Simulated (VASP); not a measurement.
# AlGa3P4 (I-42m) in VASP: relaxation of cell and atoms with PBE

Aim: the relaxation of cell and atoms of AlGa3P4 with PBE.

Program: VASP 6.6.1. These are calculated values, not measurements. Logs are shortened: lines on timing, memory, paths and dates and some standing lists are left out, and cuts for length are marked.

### 1 The cell of the first run

Symmetry: I-42m, No. 121, tetragonal system. Conventional cell: a = 5.498 Å, b = 5.498 Å, c = 10.995 Å, α = 90.00°, β = 90.00°, γ = 90.00°. Within 3.1 Å of Al (site symmetry -42m) lie 4 P at 2.38 Å. Ga (site symmetry -42m) has 4 P at 2.38 Å within 3.1 Å. Ga (site symmetry -4) has 4 P at 2.38 Å within 3.1 Å. P (site symmetry m) has 1 Al at 2.38 Å and 3 Ga at 2.38 Å within 3.1 Å.

### 2 Relaxation of cell and atoms, PBE

INCAR

```
PREC = Accurate ; ENCUT = 600
EDIFF = 1E-6 ; ISMEAR = 0
SIGMA = 0.02 ; LREAL = False
LASPH = True ; NELM = 80
ALGO = Normal ; ISIF = 3
LWAVE = False ; LCHARG = False
GGA = PE ; IBRION = 2
NSW = 100 ; EDIFFG = -0.01
KPAR = 2
```

KPOINTS

```
regular mesh
0
Gamma
  8 8 8
```

POSCAR

```
AlGa3P4
1.0
   -2.7492351190      2.7492351190      5.4974457945
    2.7492351190     -2.7492351190      5.4974457945
    2.7492351190      2.7492351190     -5.4974457945
Al Ga P
1 3 4
Direct
    0.5000000000      0.5000000000      0.0000000000
    0.0000000000      0.0000000000      0.0000000000
    0.2500000000      0.7500000000      0.5000000000
    0.7500000000      0.2500000000      0.5000000000
    0.1255596698      0.1255596698      0.5006309151
    0.3750712453      0.8744403302      0.0000000000
    0.6249287547      0.6249287547      0.4993690849
    0.8744403302      0.3750712453      0.0000000000
```

Potentials or basis: VASP PAW PBE potentials, release 64 (Al, Ga_d, P).

On the command line:

```
cat potpaw_PBE.64/Al/POTCAR potpaw_PBE.64/Ga_d/POTCAR potpaw_PBE.64/P/POTCAR > POTCAR
mpirun -np 2 vasp_std > vasp.out
```

OUTCAR:

```text
PREC = Accurate
   ENCUT = 600
   EDIFF = 1E-6
   ISMEAR = 0
   LREAL = False
   LASPH = True
   NELM = 80
   ISIF = 3
   GGA = PE
   IBRION = 2
   NSW = 100
   EDIFFG = -0.01

 ion  position               nearest neighbor table
   1  0.500  0.500  0.000-   5 2.38   6 2.38   8 2.38   7 2.38
   2  0.000  0.000  0.000-   5 2.38   6 2.38   8 2.38   7 2.38
   3  0.250  0.750  0.500-   5 2.38   6 2.38   7 2.38   8 2.38
   4  0.750  0.250  0.500-   5 2.38   7 2.38   8 2.38   6 2.38
   5  0.126  0.126  0.501-   1 2.38   2 2.38   4 2.38   3 2.38
   6  0.375  0.874  0.000-   1 2.38   2 2.38   4 2.38   3 2.38
   7  0.625  0.625  0.499-   1 2.38   2 2.38   3 2.38   4 2.38
   8  0.874  0.375  0.000-   1 2.38   2 2.38   3 2.38   4 2.38

  LATTYP: Found a body centered tetragonal cell.
 ALAT       =     5.4984702380
 C/A-ratio  =     1.9996273714

  Lattice vectors:

 A1 = (  -2.7492351190,   2.7492351190,   5.4974457945)
 A2 = (   2.7492351190,  -2.7492351190,   5.4974457945)
 A3 = (   2.7492351190,   2.7492351190,  -5.4974457945)

Analysis of symmetry for initial positions (statically):
=====================================================================
 Subroutine PRICEL returns:
 Original cell was already a primitive cell.

 Routine SETGRP: Setting up the symmetry group for a
 body centered tetragonal supercell.

 Subroutine GETGRP returns: Found  8 space group operations
 (whereof  8 operations were pure point group operations)
 out of a pool of 16 trial point group operations.

The static configuration has the point symmetry D_2d.

Analysis of symmetry for dynamics (positions and initial velocities):
=====================================================================
 Subroutine PRICEL returns:
 Original cell was already a primitive cell.

 Routine SETGRP: Setting up the symmetry group for a
 body centered tetragonal supercell.

 Subroutine GETGRP returns: Found  8 space group operations
 (whereof  8 operations were pure point group operations)
 out of a pool of 16 trial point group operations.

The dynamic configuration has the point symmetry D_2d.

 Subroutine INISYM returns: Found  8 space group operations
 (whereof  8 operations are pure point group operations),
 and found     1 'primitive' translations

[... 111 lines left out ...]
   NFREE  =      1    steps in history (QN), initial steepest desc. (CG)
   ISIF   =      3    stress and relaxation
   ISYM   =      2    0-nonsym 1-usesym 2-fastsym
   POTIM  = 0.5000    time-step for ionic-motion
   TEBEG  =    0.0;   TEEND  =   0.0 temperature during run
   PSTRESS=    0.0 pullay stress
   NELECT =      62.0000    total number of electrons
   NUPDOWN=      -1.0000    fix difference up-down
   EMIN   =  10.00;   EMAX   =-10.00  energy-range for DOS
   EFERMI =   0.00;   METHOD = LEGACY
   ISMEAR =     0;   SIGMA  =   0.02  broadening in eV -4-tet -1-fermi 0-gaus
   EFERMI_NEDOS =   21; number of points for ismear=-14 and -15
   IALGO  =     38    algorithm
   IMIX   =      4    mixing-type and parameters
     AMIX     =   0.40;   BMIX     =  1.00
     AMIX_MAG =   1.60;   BMIX_MAG =  1.00
  volume/ion in A,a.u.               =      20.78       140.20
  Fermi-wavevector in a.u.,A,eV,Ry     =   1.178484  2.227013 18.896117  1.388825
  Thomas-Fermi vector in A             =   2.314812
   LORBIT       =      0    0 simple, 1 ext, 2 COOP (PROOUT), +10 PAW based schemes
   GGA     = PE    functional components
   LHFCALC =     F    Hartree Fock is set to
   AEXX    =    0.0000 exact exchange contribution
   IVDW    =     0    specifies the selected vdW correction
   LEPSILON=     F    determine dielectric tensor
   LRPA    =     F    only Hartree local field effects (RPA)
 conjugate gradient relaxation of ions
 non-spin polarized calculation
 Gauss-broadening in eV      SIGMA  =   0.02
  energy-cutoff  :      600.00
  volume of cell :      166.21
 maximum number of plane-waves:      5585
 NGX is ok and might be reduce to    54

--------------------------------------- Ionic step        1  -------------------------------------------

 number of electron      61.9999997 magnetization

 Free energy of the ion-electron system (eV)
  ---------------------------------------------------
  ext. energy  EPLUGINS =         0.00000000
  ---------------------------------------------------
  free energy    TOTEN  =       -37.74199888 eV

  energy without entropy =      -37.74199888  energy(sigma->0) =      -37.74199888

------------------------ aborting loop because EDIFF is reached ----------------------------------------

  FORCE on cell =-STRESS in cart. coord.  units (eV):
  Direction    XX          YY          ZZ          XY          YZ          ZX
  --------------------------------------------------------------------------------------
  -------------------------------------------------------------------------------------
  Total        0.3528865      0.3528865      0.3664063      0.0000000     -0.0000000      0.0000000
  in kB        3.4017384      3.4017384      3.5320659      0.0000000     -0.0000000      0.0000000
  external PRESSURE =       3.4451809 kB  Pullay stress =       0.0000000 kB
[... 71 lines left out ...]
--------------------------------------- Ionic step        3  -------------------------------------------

 number of electron      61.9999999 magnetization

 Free energy of the ion-electron system (eV)
  ---------------------------------------------------
  ext. energy  EPLUGINS =         0.00000000
  ---------------------------------------------------
  free energy    TOTEN  =       -37.74281556 eV

  energy without entropy =      -37.74281556  energy(sigma->0) =      -37.74281556

 E-fermi :   4.4683     XC(G=0):  -9.5490

 val. band max:        4.3376956008   @ k =   0.0000   0.0000   0.0000
 cond. band min:       5.9673812964   @ k =   0.5000   0.5000   0.0000
 fundamental gap:      1.6296856956
 Fermi energy:         4.4682734250

 k-point     1 :       0.0000    0.0000    0.0000
  band No.  band energies     occupation
      1     -10.1303      2.00000
      2     -10.1182      2.00000
      3     -10.1182      2.00000
      4     -10.0440      2.00000
      5     -10.0440      2.00000
      6     -10.0380      2.00000
[... 949 lines left out ...]
     36       8.6137      0.00000
     37       8.7234      0.00000

 [... further k-points ...]

------------------------ aborting loop because EDIFF is reached ----------------------------------------

  FORCE on cell =-STRESS in cart. coord.  units (eV):
  Direction    XX          YY          ZZ          XY          YZ          ZX
  --------------------------------------------------------------------------------------
  -------------------------------------------------------------------------------------
  Total       -0.0080673     -0.0080673      0.0016426      0.0000000      0.0000000      0.0000000
  in kB       -0.0774163     -0.0774163      0.0157627      0.0000000      0.0000000      0.0000000
  external PRESSURE =      -0.0463567 kB  Pullay stress =       0.0000000 kB
[... 23 lines left out ...]
  FREE ENERGIE OF THE ION-ELECTRON SYSTEM (eV)
  ---------------------------------------------------
  free  energy   TOTEN  =       -37.7428155621 eV

  energy  without entropy=      -37.7428155621  energy(sigma->0) =      -37.74281556

 reached required accuracy - stopping structural energy minimisation
```

Run time: 6.3 min. Hardware: 2 MPI ranks of Intel Xeon 6975P-C (Granite Rapids), shared host; peak memory 0.67 GiB.

Results:

```yaml
Free_energy: -37.7428 eV
Relaxed_volume: 20.87 Å³/atom
Relaxed_cell: a = 6.744 Å, b = 6.744 Å, c = 6.744 Å, α = 131.81°, β = 131.81°, γ = 70.54°
Space_group_after_relaxing_to_0.1_Å: I-42m (No. 121)
Energy_gained_by_relaxing: 0.1 meV/atom
Ionic_steps: 3
Pressure_after_relaxing: 0.0 GPa
Largest_force_after_relaxing: 0.008 eV/Å
Band_gap_on_the_k_mesh: 1.63 eV (least direct gap 1.71 eV)
```

Forces on the atoms (eV/Å):
```
Al   0.000  0.000  0.000
Ga   0.000  0.000  0.000
Ga   0.000  0.000  0.000
Ga   0.000  0.000  0.000
P    0.005  0.005  0.003
P   -0.005  0.005 -0.003
P   -0.005 -0.005  0.003
P    0.005 -0.005 -0.003
```

Step by step:
```
step  energy change (eV)  largest force (eV/Å)  pressure (GPa)  volume (Å³)
   1              0.0000                0.0104            0.34       166.21
   2             -0.0007                0.0067           -0.13       167.28
   3             -0.0008                0.0080            0.00       166.96
```

Final structure:
```
Al Ga P
1.0
    -2.75333    2.75333    5.50595
     2.75333   -2.75333    5.50595
     2.75333    2.75333   -5.50595
Al Ga P
1 3 4
Direct
  0.50000 0.50000 0.00000
  0.00000 0.00000 0.00000
  0.25000 0.75000 0.50000
  0.75000 0.25000 0.50000
  0.12561 0.12561 0.50071
  0.37510 0.87439 0.00000
  0.62490 0.62490 0.49929
  0.87439 0.37510 0.00000
```

Levels at points of the mesh, in eV from the valence-band top:
| k point | band 28 | band 29 | band 30 | band 31 | band 32 | band 33 | band 34 | band 35 |
| --- | --- | --- | --- | --- | --- | --- | --- | --- |
| (0.00, 0.00, 0.00) | -2.44 | -0.01 | 0.00 | 0.00 | 1.71 | 1.78 | 2.15 | 4.06 |
| (0.50, 0.00, 0.00) | -2.11 | -2.09 | -1.17 | -1.08 | 3.25 | 3.30 | 3.67 | 3.84 |
| (0.50, 0.50, 0.00) | -1.01 | -1.01 | -0.95 | -0.95 | 1.63 | 2.00 | 3.23 | 3.45 |
| (0.50, 0.50, 0.50) | -1.57 | -1.57 | -1.46 | -1.46 | 1.70 | 1.70 | 1.75 | 2.00 |

A k mesh can miss the band edges.
